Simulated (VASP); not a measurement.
# MgCd2O3 (I4/mmm) in VASP: notebook

The runs below take MgCd2O3 through single point, with PBE.

Everything below comes from runs of VASP 6.6.1. Logs are shortened: lines on timing, memory, paths and dates and some standing lists are left out, and cuts for length are marked.

## (1) The cell of the first run

Symmetry: I4/mmm, No. 139, tetragonal system. The conventional cell has a = 4.196 Å, b = 4.196 Å, c = 10.748 Å, α = 90.00°, β = 90.00°, γ = 90.00°. Within 2.5 Å of Mg (site symmetry 4/mmm) lie 2 O at 1.91 Å. Within 3.0 Å of Cd (site symmetry -4m2) lie 4 O at 2.24 Å and 4 Cd at 2.97 Å. O (site symmetry 4mm) has 1 Mg at 1.91 Å and 4 Cd at 2.24 Å within 2.5 Å. O (site symmetry 4/mmm) has 4 Mg at 2.97 Å and 8 Cd at 3.41 Å and 10 O at 3.47 to 3.53 Å within 3.9 Å.

The cell was generated, and may not be a known phase.

## (2) Single point, PBE

Input file INCAR:

```
ALGO = Normal
EDIFF = 1E-6
ENCUT = 600
GGA = PE
GGA_COMPAT = F
ISIF = 2
ISMEAR = 0
LASPH = T
LCHARG = T
LELF = T
LREAL = F
LVHAR = T
LWAVE = F
NBANDS = 31
NELM = 120
PREC = Accurate
SIGMA = 0.15
```

Input file KPOINTS:

```
k-points
0
Gamma
  3 3 3
```

Input file POSCAR:

```
MgCd2O3
1.0
   -2.0982095194      2.0982095194      5.3739132622
    2.0982095194     -2.0982095194      5.3739132622
    2.0982095194      2.0982095194     -5.3739132622
Mg Cd O
1 2 3
Direct
    0.5000000000      0.5000000000      0.0000000000
    0.7500000000      0.2500000000      0.5000000000
    0.2500000000      0.7500000000      0.5000000000
    0.6773403348      0.6773403348      0.0000000000
    0.3226596652      0.3226596652      0.0000000000
    0.0000000000      0.0000000000      0.0000000000
```

Potentials or basis: VASP PAW PBE potentials, release 64 (Mg, Cd, O).

The run is started by

```console
$ cat potpaw_PBE.64/Mg/POTCAR potpaw_PBE.64/Cd/POTCAR potpaw_PBE.64/O/POTCAR > POTCAR
$ mpirun -np 1 vasp_std > vasp.out
```

OUTCAR:

```text
EDIFF = 1E-6
   ENCUT = 600
   GGA = PE
   ISIF = 2
   ISMEAR = 0
   LASPH = T
   LREAL = F
   NELM = 120
   PREC = Accurate

 ion  position               nearest neighbor table
   1  0.500  0.500  0.000-   4 1.91   5 1.91   2 3.41   3 3.41   3 3.41   2 3.41   2 3.41   3 3.41
                             3 3.41   2 3.41
   2  0.750  0.250  0.500-   5 2.24   4 2.24   5 2.24   4 2.24   3 2.97   3 2.97   3 2.97   3 2.97
                             1 3.41   1 3.41   1 3.41   1 3.41
   3  0.250  0.750  0.500-   5 2.24   4 2.24   5 2.24   4 2.24   2 2.97   2 2.97   2 2.97   2 2.97
                             1 3.41   1 3.41   1 3.41   1 3.41
   4  0.677  0.677  0.000-   1 1.91   2 2.24   3 2.24   2 2.24   3 2.24
   5  0.323  0.323  0.000-   1 1.91   2 2.24   3 2.24   3 2.24   2 2.24
   6  0.000  0.000  0.000-

  LATTYP: Found a body centered tetragonal cell.
 ALAT       =     4.1964190388
 C/A-ratio  =     2.5611900111

  Lattice vectors:

 A1 = (  -2.0982095194,   2.0982095194,   5.3739132622)
 A2 = (   2.0982095194,  -2.0982095194,   5.3739132622)
 A3 = (   2.0982095194,   2.0982095194,  -5.3739132622)

Analysis of symmetry for initial positions (statically):
=====================================================================
 Subroutine PRICEL returns:
 Original cell was already a primitive cell.

 Routine SETGRP: Setting up the symmetry group for a
 body centered tetragonal supercell.

 Subroutine GETGRP returns: Found 16 space group operations
 (whereof 16 operations were pure point group operations)
 out of a pool of 16 trial point group operations.

The static configuration has the point symmetry D_4h.

Analysis of symmetry for dynamics (positions and initial velocities):
=====================================================================
 Subroutine PRICEL returns:
 Original cell was already a primitive cell.

 Routine SETGRP: Setting up the symmetry group for a
 body centered tetragonal supercell.

 Subroutine GETGRP returns: Found 16 space group operations
 (whereof 16 operations were pure point group operations)
 out of a pool of 16 trial point group operations.

The dynamic configuration has the point symmetry D_4h.

 Subroutine INISYM returns: Found 16 space group operations
 (whereof 16 operations are pure point group operations),
 and found     1 'primitive' translations

----------------------------------------------------------------------------------------

                                     Primitive cell

  volume of cell :      94.6343

  direct lattice vectors                    reciprocal lattice vectors
    -2.098209519  2.098209519  5.373913262     0.000000000  0.238298414  0.093042067
     2.098209519 -2.098209519  5.373913262     0.238298414  0.000000000  0.093042067
     2.098209519  2.098209519 -5.373913262     0.238298414  0.238298414  0.000000000

  length of vectors
     6.138722190  6.138722190  6.138722190     0.255818217  0.255818217  0.337004848

  position of ions in fractional coordinates (direct lattice)
     0.500000000  0.500000000  0.000000000
     0.750000000  0.250000000  0.500000000
     0.250000000  0.750000000  0.500000000
     0.677340335  0.677340335  0.000000000
     0.322659665  0.322659665  0.000000000
     0.000000000  0.000000000  0.000000000

  ion indices of the primitive-cell ions
   primitive index   ion index
                 1           1
                 2           2
                 3           3
                 4           4
                 5           5
                 6           6

----------------------------------------------------------------------------------------

 KPOINTS: k-points

Automatic generation of k-mesh.
 Grid dimensions read from file:
 generate k-points for:    3    3    3

 Generating k-lattice:

  Cartesian coordinates                     Fractional coordinates (reciprocal lattice)
     0.000000000  0.079432805  0.031014022     0.333333333  0.000000000  0.000000000
     0.079432805  0.000000000  0.031014022     0.000000000  0.333333333  0.000000000
     0.079432805  0.079432805  0.000000000     0.000000000  0.000000000  0.333333333

  Length of vectors
     0.085272739  0.085272739  0.112334949

  Shift w.r.t. Gamma in fractional coordinates (k-lattice)
     0.000000000  0.000000000  0.000000000

 Subroutine IBZKPT returns following result:
 ===========================================

 Found      6 irreducible k-points:

 Following reciprocal coordinates:
            Coordinates               Weight
  0.000000  0.000000  0.000000      1.000000
  0.333333 -0.000000  0.000000      8.000000
  0.333333  0.333333  0.000000      8.000000
 -0.333333  0.333333  0.000000      4.000000
 -0.333333  0.333333  0.333333      4.000000
 -0.333333 -0.333333  0.333333      2.000000
   k-points           NKPTS =      6   k-points in BZ     NKDIM =      6   number of bands    NBANDS=     31
   number of dos      NEDOS =    301   number of ions     NIONS =      6
   total plane-waves  NPLWV = 125000
   dimension x,y,z NGX =    50 NGY =   50 NGZ =   50
   dimension x,y,z NGXF=   100 NGYF=  100 NGZF=  100
   ions per type =               1   2   3
   NGX,Y,Z   is equivalent  to a cutoff of  13.54, 13.54, 13.54 a.u.
   NGXF,Y,Z  is equivalent  to a cutoff of  27.08, 27.08, 27.08 a.u.
 SYSTEM =  unknown system
   PREC   = accura    normal or accurate (medium, high low for compatibility)
   ISTART =      0    job   : 0-new  1-cont  2-samecut
   ICHARG =      2    charge: 1-file 2-atom 10-const
   ISPIN  =      1    spin polarized calculation?
   LNONCOLLINEAR =      F non collinear calculations
   LSORBIT =      F    spin-orbit coupling
   LASPH  =      T    aspherical Exc in radial PAW
   ENCUT  =  600.0 eV  44.10 Ry    6.64 a.u.  12.26 12.26 12.26*2*pi/ulx,y,z
   NELM   =    120;   NELMIN=  2; NELMDL= -5     # of ELM steps
   EDIFF  = 0.1E-05   stopping-criterion for ELM
   LREAL  =      F    real-space projection
   EDIFFG = 0.1E-04   stopping-criterion for IOM
   NSW    =      0    number of steps for IOM
   IBRION =     -1    ionic relax: 0-MD 1-quasi-New 2-CG
   NFREE  =      0    steps in history (QN), initial steepest desc. (CG)
   ISIF   =      2    stress and relaxation
   ISYM   =      2    0-nonsym 1-usesym 2-fastsym
   POTIM  = 0.5000    time-step for ionic-motion
   TEBEG  =    0.0;   TEEND  =   0.0 temperature during run
   PSTRESS=    0.0 pullay stress
   NELECT =      44.0000    total number of electrons
   NUPDOWN=      -1.0000    fix difference up-down
   EMIN   =  10.00;   EMAX   =-10.00  energy-range for DOS
   EFERMI =   0.00;   METHOD = LEGACY
   ISMEAR =     0;   SIGMA  =   0.15  broadening in eV -4-tet -1-fermi 0-gaus
   EFERMI_NEDOS =   21; number of points for ismear=-14 and -15
   IALGO  =     38    algorithm
   IMIX   =      4    mixing-type and parameters
     AMIX     =   0.40;   BMIX     =  1.00
     AMIX_MAG =   1.60;   BMIX_MAG =  1.00
  volume/ion in A,a.u.               =      15.77       106.44
  Fermi-wavevector in a.u.,A,eV,Ry     =   1.268264  2.396671 21.884878  1.608493
  Thomas-Fermi vector in A             =   2.401368
   LORBIT       =      0    0 simple, 1 ext, 2 COOP (PROOUT), +10 PAW based schemes
   GGA     = PE    functional components
   LHFCALC =     F    Hartree Fock is set to
   AEXX    =    0.0000 exact exchange contribution
   IVDW    =     0    specifies the selected vdW correction
   LEPSILON=     F    determine dielectric tensor
   LRPA    =     F    only Hartree local field effects (RPA)
 non-spin polarized calculation
 Gauss-broadening in eV      SIGMA  =   0.15
  energy-cutoff  :      600.00
  volume of cell :       94.63
 maximum number of plane-waves:      3190
 NGX is ok and might be reduce to    50

 number of electron      44.0000001 magnetization

 Free energy of the ion-electron system (eV)
  ---------------------------------------------------
  ext. energy  EPLUGINS =         0.00000000
  ---------------------------------------------------
  free energy    TOTEN  =       -23.54982159 eV

  energy without entropy =      -23.53312161  energy(sigma->0) =      -23.54147160

 E-fermi :   1.3444     XC(G=0):  -9.8810

 val. band max:        1.2055297717   @ k =  -0.3333   0.3333   0.0000
 cond. band min:       2.2046798233   @ k =  -0.3333  -0.3333   0.3333
 fundamental gap:      0.9991500516
 Fermi energy:         1.3443505005

 k-point     1 :       0.0000    0.0000    0.0000
  band No.  band energies     occupation
      1     -17.3322      2.00000
      2     -16.9905      2.00000
      3     -13.3272      2.00000
      4      -7.4067      2.00000
      5      -7.1635      2.00000
      6      -7.1635      2.00000
[... 23 lines left out ...]
     30      10.3480      0.00000
     31      10.3480      0.00000

 k-point     2 :       0.3333   -0.0000    0.0000
  band No.  band energies     occupation
      1     -17.1686      2.00000
      2     -16.9868      2.00000
      3     -13.3150      2.00000
      4      -7.2533      2.00000
      5      -7.1587      2.00000
      6      -7.0061      2.00000
[... 23 lines left out ...]
     30      10.1897      0.00000
     31      10.4769      0.00000

 k-point     3 :       0.3333    0.3333    0.0000
  band No.  band energies     occupation
      1     -17.0307      2.00000
      2     -16.9617      2.00000
      3     -13.2959      2.00000
      4      -7.5979      2.00000
      5      -7.2276      2.00000
      6      -7.1954      2.00000
[... 23 lines left out ...]
     30       9.7723      0.00000
     31      10.3318      0.00000

 k-point     4 :      -0.3333    0.3333    0.0000
  band No.  band energies     occupation
      1     -17.0656      2.00000
      2     -16.9270      2.00000
      3     -13.2949      2.00000
      4      -7.5987      2.00000
      5      -7.2265      2.00000
      6      -7.1913      2.00000
[... 23 lines left out ...]
     30       8.7886      0.00000
     31      12.8758      0.00000

 k-point     5 :      -0.3333    0.3333    0.3333
  band No.  band energies     occupation
      1     -17.1114      2.00000
      2     -17.0435      2.00000
      3     -13.3187      2.00000
      4      -7.2511      2.00000
      5      -7.1396      2.00000
      6      -7.0254      2.00000
[... 23 lines left out ...]
     30      10.1987      0.00000
     31      10.9980      0.00000

 k-point     6 :      -0.3333   -0.3333    0.3333
  band No.  band energies     occupation
      1     -17.2826      2.00000
      2     -17.0391      2.00000
      3     -13.3369      2.00000
      4      -7.4064      2.00000
      5      -7.1553      2.00000
      6      -7.1553      2.00000
[... 23 lines left out ...]
     30      10.5475      0.00000
     31      10.5475      0.00000

------------------------ aborting loop because EDIFF is reached ----------------------------------------

  FORCE on cell =-STRESS in cart. coord.  units (eV):
  Direction    XX          YY          ZZ          XY          YZ          ZX
  --------------------------------------------------------------------------------------
  -------------------------------------------------------------------------------------
  Total        0.5733761      0.5733761      0.4059982      0.0000000      0.0000000      0.0000000
  in kB        9.7073747      9.7073747      6.8736335      0.0000000      0.0000000      0.0000000
  external PRESSURE =       8.7627943 kB  Pullay stress =       0.0000000 kB

 VOLUME and BASIS-vectors are now :
 -----------------------------------------------------------------------------
  energy-cutoff  :      600.00
  volume of cell :       94.63
      direct lattice vectors                 reciprocal lattice vectors
    -2.098209519  2.098209519  5.373913262     0.000000000  0.238298414  0.093042067
     2.098209519 -2.098209519  5.373913262     0.238298414  0.000000000  0.093042067
     2.098209519  2.098209519 -5.373913262     0.238298414  0.238298414  0.000000000

 POSITION                                       TOTAL-FORCE (eV/Angst)
 -----------------------------------------------------------------------------------
      0.00000      0.00000      5.37391         0.000000      0.000000     -0.000000
      0.00000      2.09821      2.68696         0.000000      0.000000     -0.000000
      2.09821      0.00000      2.68696         0.000000      0.000000     -0.000000
      0.00000      0.00000      7.27994        -0.000000     -0.000000     -0.097881
      0.00000      0.00000      3.46789         0.000000      0.000000      0.097881
      0.00000      0.00000      0.00000         0.000000      0.000000     -0.000000
 -----------------------------------------------------------------------------------
    total drift:                                0.000000      0.000000     -0.000000

  FREE ENERGIE OF THE ION-ELECTRON SYSTEM (eV)
  ---------------------------------------------------
  free  energy   TOTEN  =       -23.5498215945 eV

  energy  without entropy=      -23.5331216132  energy(sigma->0) =      -23.54147160
```

Run time: 62 s. Hardware: 1 thread of Intel Xeon (Emerald Rapids), shared host; peak memory 0.35 GiB.

Results:

```
Free energy            : -23.5498 eV
Pressure               : 0.9 GPa
Largest force          : 0.098 eV/Å
Band gap on the k mesh : zero (bands 22 and 23 overlap by 0.10 eV)
```

Forces in eV/Å, atoms in the order of the input:
```
Mg   0.000  0.000  0.000
Cd   0.000  0.000  0.000
Cd   0.000  0.000  0.000
O    0.000  0.000 -0.098
O    0.000  0.000  0.098
O    0.000  0.000  0.000
```

Levels at points of the mesh, in eV from the Fermi level:
```
           k point  band 18  band 19  band 20  band 21  band 22  band 23  band 24  band 25  band 26  band 27
(0.00, 0.00, 0.00)    -2.64    -2.64    -0.90    -0.41    -0.24    -0.24     4.08     5.02     5.09     5.67
```

Caveat: the k points lie up to 0.54 Å⁻¹ apart; semilocal functionals underestimate gaps, and a narrow one can read as zero.

## (3) Single point, PBE

This run uses another cell than the first one, of 12.48 Å³/atom.

Input file INCAR:

```
PREC = Accurate ; ENCUT = 600
EDIFF = 1E-6 ; ISMEAR = 0
SIGMA = 0.15 ; LREAL = False
LASPH = True ; NELM = 120
ALGO = Normal ; ISIF = 2
LWAVE = False ; LCHARG = False
GGA = PE ; NBANDS = 31
GGA_COMPAT = False
```

Input file KPOINTS:

```
Automatic mesh
0
Gamma
  5 5 5
```

Input file POSCAR:

```
MgCd2O3
1.0
   -1.6431021357      1.6431021357      6.9339668526
    1.6431021357     -1.6431021357      6.9339668526
    1.6431021357      1.6431021357     -6.9339668526
Mg Cd O
1 2 3
Direct
    0.0000000000      0.0000000000      0.0000000000
    0.6654143231      0.6654143231      0.0000000000
    0.3345856769      0.3345856769      0.0000000000
    0.1561812092      0.1561812092      0.0000000000
    0.8438187908      0.8438187908      0.0000000000
    0.5000000000      0.5000000000      0.0000000000
```

Potentials or basis: VASP PAW PBE potentials, release 64 (Mg, Cd, O).

The run is started by

```console
$ cat potpaw_PBE.64/Mg/POTCAR potpaw_PBE.64/Cd/POTCAR potpaw_PBE.64/O/POTCAR > POTCAR
$ mpirun -np 1 vasp_std > vasp.out
```

It took 3 min on 1 thread of Intel Xeon 8481C, shared host; peak memory 0.49 GiB.

It converged, with:

- Free energy: -26.8127 eV
- Pressure: 0.4 GPa
- Largest force: 0.041 eV/Å
- Band gap on the k mesh: 0.30 eV (least direct gap 1.14 eV)

Forces on the atoms (eV/Å):
```
Mg   0.000  0.000  0.000
Cd   0.000  0.000  0.028
Cd   0.000  0.000 -0.028
O    0.000  0.000 -0.041
O    0.000  0.000  0.041
O    0.000  0.000  0.000
```

Stress tensor (GPa, compression positive):
```
0.58 0.00 0.00
0.00 0.58 0.00
0.00 0.00 0.12
```

Levels at points of the mesh, in eV from the valence-band top:
```csv
k point,band 20,band 21,band 22,band 23,band 24,band 25
"(0.00, 0.00, 0.00)",-1.15,-0.84,-0.84,0.30,4.50,5.67
```

Caveat: semilocal functionals underestimate gaps, and a narrow one can read as zero. A k mesh can miss the band edges.

The gap in the log of VASP goes by the Fermi energy; the results here count the filled bands.